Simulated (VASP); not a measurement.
# Si16N (a cell with a defect) in VASP: single point with PBEsol

Aim: the single point of Si16N (a cell with a defect) with PBEsol.

Everything below comes from runs of VASP 6.6.1. Logs are shortened: lines on timing, memory, paths and dates and some standing lists are left out, and cuts for length are marked.

### 1 The cell of the first run

The cell holds a defect, 17 atoms: a = 7.679 Å, b = 7.679 Å, c = 7.679 Å, α = 60.00°, β = 60.00°, γ = 60.00°.

### 2 Single point, PBEsol, collinear spin, ferromagnetic start

INCAR

```
SYSTEM = Si16N
PREC = Accurate
ENCUT = 520
EDIFF = 1E-6
ISMEAR = -1
SIGMA = 0.05
LREAL = Auto
LASPH = .TRUE.
NELM = 150
ALGO = Normal
ISIF = 2
LWAVE = .FALSE.
LCHARG = .TRUE.
ISPIN = 2
MAGMOM = 0 0 0 0 0 0 0 0 0 0 0 0 0 0 0 0 1
LORBIT = 11
GGA = PS
LELF = .TRUE.
LVHAR = .TRUE.
NBANDS = 52
```

KPOINTS

```
Automatic mesh
0
G
  2 2 2
  0 0 0
```

POSCAR

```
Si16N
1.0
    0.0000000000      5.4300000000      5.4300000000
    5.4300000000      0.0000000000      5.4300000000
    5.4300000000      5.4300000000      0.0000000000
Si N
16 1
Direct
   -0.0005390802      0.0041040575     -0.0077228010
    0.1258528785      0.1113963827      0.1313676361
   -0.0006576708      0.0041409014      0.5041609957
    0.1486595598      0.1175468712      0.6168639271
    0.0504359930      0.4834990650     -0.0170914806
    0.1260528192      0.6313268913      0.1313192978
   -0.0011420696      0.4926585286      0.5042361201
    0.1261163670      0.6313718609      0.6111517809
    0.4966888787     -0.0383290556      0.0208760379
    0.6250893641      0.1516469531      0.0701580277
    0.5284220816     -0.0091016496      0.4902760815
    0.6249384994      0.1516283032      0.6531573684
    0.4969821275      0.5191730839      0.0206386488
    0.6759764657      0.6069561246      0.1085567516
    0.4970671998      0.5192251117      0.4632371943
    0.6246511755      0.5699808783      0.6527451160
    0.5999362108      0.3000105920      0.7999881976
```

Potentials or basis: VASP PAW PBE potentials, release 64 (Si, N).

Command:

```sh
$ cat potpaw_PBE.64/Si/POTCAR potpaw_PBE.64/N/POTCAR > POTCAR
$ mpirun -np 1 vasp_std > vasp.out
```

OUTCAR:

```text
SYSTEM = Si16N
   PREC = Accurate
   ENCUT = 520
   EDIFF = 1E-6
   ISMEAR = -1
   LREAL = Auto
   LASPH = .TRUE.
   NELM = 150
   ISIF = 2
   ISPIN = 2
   LORBIT = 11
   GGA = PS

 ion  position               nearest neighbor table
   1  0.999  0.004  0.992-   2 2.34   6 2.34   4 2.36  10 2.37
   2  0.126  0.111  0.131-   9 2.33   1 2.34   3 2.34   5 2.36
   3  0.999  0.004  0.504-   8 2.34   2 2.34   4 2.36  12 2.37
   4  0.149  0.118  0.617-   7 2.36   1 2.36   3 2.36  11 2.38
   5  0.050  0.483  0.983-  14 2.35   8 2.35   6 2.35   2 2.36
   6  0.126  0.631  0.131-  13 2.33   1 2.34   7 2.34   5 2.35
   7  0.999  0.493  0.504-   8 2.34   6 2.34   4 2.36  16 2.37
   8  0.126  0.631  0.611-  15 2.33   3 2.34   7 2.34   5 2.35
   9  0.497  0.962  0.021-  14 2.26   2 2.33  10 2.37  12 2.37
  10  0.625  0.152  0.070-  17 1.86  13 2.37   1 2.37   9 2.37  11 2.65
  11  0.528  0.991  0.490-   4 2.38  10 2.65  12 2.65  16 2.66
  12  0.625  0.152  0.653-  17 1.86  15 2.37   9 2.37   3 2.37  11 2.65
  13  0.497  0.519  0.021-  14 2.26   6 2.33  10 2.37  16 2.37
  14  0.676  0.607  0.109-  15 2.26  13 2.26   9 2.26   5 2.35
  15  0.497  0.519  0.463-  14 2.26   8 2.33  12 2.37  16 2.37
  16  0.625  0.570  0.653-  17 1.86  15 2.37   7 2.37  13 2.37  11 2.66
  17  0.600  0.300  0.800-  16 1.86  12 1.86  10 1.86

  LATTYP: Found a face centered cubic cell.
 ALAT       =    10.8600000000

  Lattice vectors:

 A1 = (   0.0000000000,   5.4300000000,   5.4300000000)
 A2 = (   5.4300000000,   0.0000000000,   5.4300000000)
 A3 = (   5.4300000000,   5.4300000000,   0.0000000000)

Analysis of symmetry for initial positions (statically):
=====================================================================
 Subroutine PRICEL returns:
 Original cell was already a primitive cell.

 Routine SETGRP: Setting up the symmetry group for a
 face centered cubic supercell.

 Subroutine GETGRP returns: Found  1 space group operations
 (whereof  1 operations were pure point group operations)
 out of a pool of 48 trial point group operations.

The static configuration has the point symmetry C_1 .

Analysis of symmetry for dynamics (positions and initial velocities):
=====================================================================
 Subroutine PRICEL returns:
 Original cell was already a primitive cell.

 Routine SETGRP: Setting up the symmetry group for a
 face centered cubic supercell.

 Subroutine GETGRP returns: Found  1 space group operations
 (whereof  1 operations were pure point group operations)
 out of a pool of 48 trial point group operations.

The dynamic configuration has the point symmetry C_1 .

Analysis of structural, dynamic, and magnetic symmetry:
[... 169 lines left out ...]
  ---------------------------------------------------
  free energy    TOTEN  =       -96.98914462 eV

  energy without entropy =      -96.95994412  energy(sigma->0) =      -96.97454437

 E-fermi :   5.7718     XC(G=0):  -9.7106

 val. band max:        5.7271654947   @ k =   0.0000   0.0000   0.5000
 cond. band min:       6.1886222968   @ k =   0.0000   0.0000   0.0000
 fundamental gap:      0.4614568022
 Fermi energy:         5.7717525809

 spin component 1

 k-point     1 :       0.0000    0.0000    0.0000
  band No.  band energies     occupation
      1     -10.0319      1.00000
      2      -5.6481      1.00000
      3      -4.1607      1.00000
      4      -4.1589      1.00000
      5      -3.8436      1.00000
      6      -3.1008      1.00000
[... 381 lines left out ...]
     45       9.9516      0.00000
     46      10.1936      0.00000
 Fermi energy:         5.7717525809

 spin component 2

 k-point     1 :       0.0000    0.0000    0.0000
  band No.  band energies     occupation
      1     -10.0320      1.00000
      2      -5.6481      1.00000
      3      -4.1607      1.00000
      4      -4.1589      1.00000
      5      -3.8436      1.00000
      6      -3.1008      1.00000
[... 381 lines left out ...]
     45       9.9516      0.00000
     46      10.1936      0.00000
 [bands above 46 left out]

------------------------ aborting loop because EDIFF is reached ----------------------------------------

  FORCE on cell =-STRESS in cart. coord.  units (eV):
  Direction    XX          YY          ZZ          XY          YZ          ZX
  --------------------------------------------------------------------------------------
  -------------------------------------------------------------------------------------
  Total        2.7417401      2.7406118      2.7384056      0.2652274     -0.2632767      0.2546857
  in kB       13.7185241     13.7128784     13.7018396      1.3270870     -1.3173267      1.2743410
  external PRESSURE =      13.7110807 kB  Pullay stress =       0.0000000 kB

 VOLUME and BASIS-vectors are now :
 -----------------------------------------------------------------------------
  energy-cutoff  :      520.00
  volume of cell :      320.21
      direct lattice vectors                 reciprocal lattice vectors
     0.000000000  5.430000000  5.430000000    -0.092081031  0.092081031  0.092081031
     5.430000000  0.000000000  5.430000000     0.092081031 -0.092081031  0.092081031
     5.430000000  5.430000000  0.000000000     0.092081031  0.092081031 -0.092081031

 POSITION                                       TOTAL-FORCE (eV/Angst)
 -----------------------------------------------------------------------------------
      5.41035     10.81514      5.44936        -0.010604     -0.017137      0.009201
      1.31821      1.39671      1.28826         0.004736     -0.004816      0.024140
      2.76008      8.16402      5.44891         0.018323      0.009997      0.010563
      3.98785      4.15679      1.44550        -0.014285      0.013480     -0.004485
      7.96259      5.61106      2.89927        -0.010567      0.020875     -0.017899
      4.14117      1.39753      4.11257        -0.012046      0.000244     -0.003935
[... 9 lines left out ...]
      6.63940      6.93626      6.48685         0.016276     -0.016165      0.015298
      5.97299      7.60159      4.88671        -0.014015      0.016911     -0.016009
 -----------------------------------------------------------------------------------
    total drift:                                0.003599     -0.001021     -0.003959

  FREE ENERGIE OF THE ION-ELECTRON SYSTEM (eV)
  ---------------------------------------------------
  free  energy   TOTEN  =       -96.9891446214 eV

  energy  without entropy=      -96.9599441172  energy(sigma->0) =      -96.97454437

 total charge

# of ion       s       p       d       tot
------------------------------------------
    1        0.750   0.941   0.000   1.691
    2        0.742   0.951   0.000   1.693
    3        0.750   0.940   0.000   1.691
    4        0.749   0.937   0.000   1.686
    5        0.746   0.940   0.000   1.686
    6        0.742   0.951   0.000   1.694
[... 9 lines left out ...]
   16        0.737   0.909   0.000   1.646
   17        1.286   2.440   0.000   3.726
--------------------------------------------------
tot         13.400  17.206   0.000  30.606

 magnetization (x)

# of ion       s       p       d       tot
------------------------------------------
    1        0.000  -0.000   0.000  -0.000
    2        0.000   0.000   0.000   0.000
    3        0.000  -0.000   0.000  -0.000
    4        0.000   0.000   0.000   0.000
    5        0.000  -0.000   0.000  -0.000
    6        0.000   0.000   0.000   0.000
[... 9 lines left out ...]
   16       -0.000  -0.000   0.000  -0.000
   17       -0.000  -0.000   0.000  -0.000
--------------------------------------------------
tot         -0.000  -0.000   0.000  -0.000
```

OSZICAR:

```text
N       E                     dE             d eps       ncg     rms          rms(c)
DAV:   1     0.175506533500E+03    0.17551E+03   -0.26785E+04  1664   0.110E+03
DAV:   2    -0.801658321700E+02   -0.25567E+03   -0.24024E+03  2032   0.170E+02
DAV:   3    -0.999951660477E+02   -0.19829E+02   -0.19439E+02  2116   0.437E+01
DAV:   4    -0.100473513958E+03   -0.47835E+00   -0.47667E+00  2096   0.814E+00
DAV:   5    -0.100484149615E+03   -0.10636E-01   -0.10624E-01  2108   0.117E+00    0.168E+01
DAV:   6    -0.972129352782E+02    0.32712E+01   -0.10671E+01  2592   0.163E+01    0.985E+00
DAV:   7    -0.971571996157E+02    0.55736E-01   -0.45443E+00  1872   0.684E+00    0.552E+00
DAV:   8    -0.970608244945E+02    0.96375E-01   -0.15827E+00  2076   0.434E+00    0.225E+00
DAV:   9    -0.969799580845E+02    0.80866E-01   -0.24427E-01  2392   0.242E+00    0.878E-01
DAV:  10    -0.969886986662E+02   -0.87406E-02   -0.15342E-01  1936   0.121E+00    0.442E-01
DAV:  11    -0.969888266184E+02   -0.12795E-03   -0.51514E-03  1984   0.334E-01    0.221E-01
DAV:  12    -0.969891019344E+02   -0.27532E-03   -0.27418E-03  1964   0.175E-01    0.764E-02
DAV:  13    -0.969891282455E+02   -0.26311E-04   -0.21982E-04  2040   0.673E-02    0.359E-02
DAV:  14    -0.969891464454E+02   -0.18200E-04   -0.89024E-05  2100   0.309E-02    0.193E-02
DAV:  15    -0.969891443719E+02    0.20734E-05   -0.77271E-06  2144   0.125E-02    0.942E-03
DAV:  16    -0.969891446214E+02   -0.24941E-06   -0.97156E-06  2096   0.103E-02
   1 F= -.96989145E+02 E0= -.96974544E+02  d E =-.292005E-01  mag=    -0.0001
```

stdout:

```text
POSCAR found type information on POSCAR SiN
 POSCAR found :  2 types and      17 ions
 scaLAPACK will be used
 -----------------------------------------------------------------------------
|                                                                             |
|                                                                             |
|     You enforced a specific xc type in the INCAR file but a different       |
|     I HOPE YOU KNOW WHAT YOU ARE DOING!                                     |
|                                                                             |
 -----------------------------------------------------------------------------

 LDA part: xc-table for (Slater+PW92), standard interpolation
 POSCAR, INCAR and KPOINTS ok, starting setup
 FFT: planning ... GRIDC
 FFT: planning ... GRID_SOFT
 FFT: planning ... GRID
 WAVECAR not read
 entering main loop
```

Wall time 12 min (1 thread of Intel Xeon 6975P-C, shared host); peak memory 0.72 GiB.

What came out:

| Item | Value |
| --- | --- |
| Free energy | -96.9891 eV |
| Pressure | 1.4 GPa |
| Largest force | 0.029 eV/Å |
| Net moment | 0.00 μB per cell |
| Valence electrons inside the program's atomic spheres | Si 1.69, 1.65, 1.58, 1.76 (each value once); N 3.73 |

Forces on the atoms (eV/Å):
```
Si  -0.011 -0.017  0.009
Si   0.005 -0.005  0.024
Si   0.018  0.010  0.011
Si  -0.014  0.013 -0.004
Si  -0.011  0.021 -0.018
Si  -0.012  0.000 -0.004
Si  -0.010  0.008 -0.003
Si  -0.002  0.009 -0.002
Si  -0.009  0.007  0.005
Si   0.010  0.000 -0.014
Si   0.010 -0.009 -0.020
Si  -0.002 -0.009 -0.011
Si   0.018  0.003  0.013
Si   0.011 -0.014  0.005
Si  -0.003 -0.019  0.010
Si   0.016 -0.016  0.015
N   -0.014  0.017 -0.016
```

Stress tensor (GPa, compression positive):
```
 1.37  0.13  0.13
 0.13  1.37 -0.13
 0.13 -0.13  1.37
```

Levels at points of the mesh, in eV from the Fermi level:
Spin up:
```csv
k point,band 31,band 32,band 33,band 34,band 35,band 36,band 37,band 38,band 39,band 40
"(0.00, 0.00, 0.00)",-0.77,-0.15,-0.13,0.42,0.59,0.59,1.03,1.03,1.09,1.09
"(0.50, 0.00, 0.00)",-0.80,-0.79,-0.51,-0.51,0.76,0.77,1.50,1.54,1.54,1.79
"(0.00, 0.50, 0.00)",-1.23,-0.66,-0.53,-0.44,-0.05,1.48,1.56,1.60,1.80,1.86
"(0.00, 0.00, 0.50)",-1.23,-0.65,-0.52,-0.45,-0.04,1.47,1.56,1.60,1.80,1.86
"(0.50, 0.50, 0.50)",-1.23,-0.65,-0.52,-0.45,-0.04,1.47,1.56,1.60,1.80,1.86
"(0.50, 0.50, 0.00)",-1.30,-1.09,-0.97,-0.68,-0.28,1.34,1.41,1.59,2.46,2.65
"(0.00, 0.50, 0.50)",-1.29,-1.09,-0.97,-0.68,-0.28,1.33,1.41,1.59,2.46,2.65
"(0.50, 0.00, 0.50)",-1.29,-1.09,-0.97,-0.68,-0.28,1.33,1.41,1.59,2.46,2.65
```
Spin down:
| k point | band 32 | band 33 | band 34 | band 35 | band 36 | band 37 | band 38 | band 39 |
| --- | --- | --- | --- | --- | --- | --- | --- | --- |
| (0.00, 0.00, 0.00) | -0.15 | -0.13 | 0.42 | 0.59 | 0.59 | 1.03 | 1.03 | 1.09 |
| (0.50, 0.00, 0.00) | -0.79 | -0.51 | -0.51 | 0.76 | 0.77 | 1.50 | 1.54 | 1.54 |
| (0.00, 0.50, 0.00) | -0.66 | -0.53 | -0.44 | -0.05 | 1.48 | 1.56 | 1.60 | 1.80 |
| (0.00, 0.00, 0.50) | -0.65 | -0.52 | -0.45 | -0.04 | 1.47 | 1.56 | 1.60 | 1.80 |
| (0.50, 0.50, 0.50) | -0.65 | -0.52 | -0.45 | -0.04 | 1.47 | 1.56 | 1.60 | 1.80 |
| (0.50, 0.50, 0.00) | -1.09 | -0.97 | -0.68 | -0.28 | 1.34 | 1.41 | 1.59 | 2.46 |
| (0.00, 0.50, 0.50) | -1.09 | -0.97 | -0.68 | -0.28 | 1.33 | 1.41 | 1.59 | 2.46 |
| (0.50, 0.00, 0.50) | -1.09 | -0.97 | -0.68 | -0.28 | 1.33 | 1.41 | 1.59 | 2.46 |

Caveat: the k points lie up to 0.50 Å⁻¹ apart; the PAW data sets were made with another functional, which shifts forces and pressure a little.
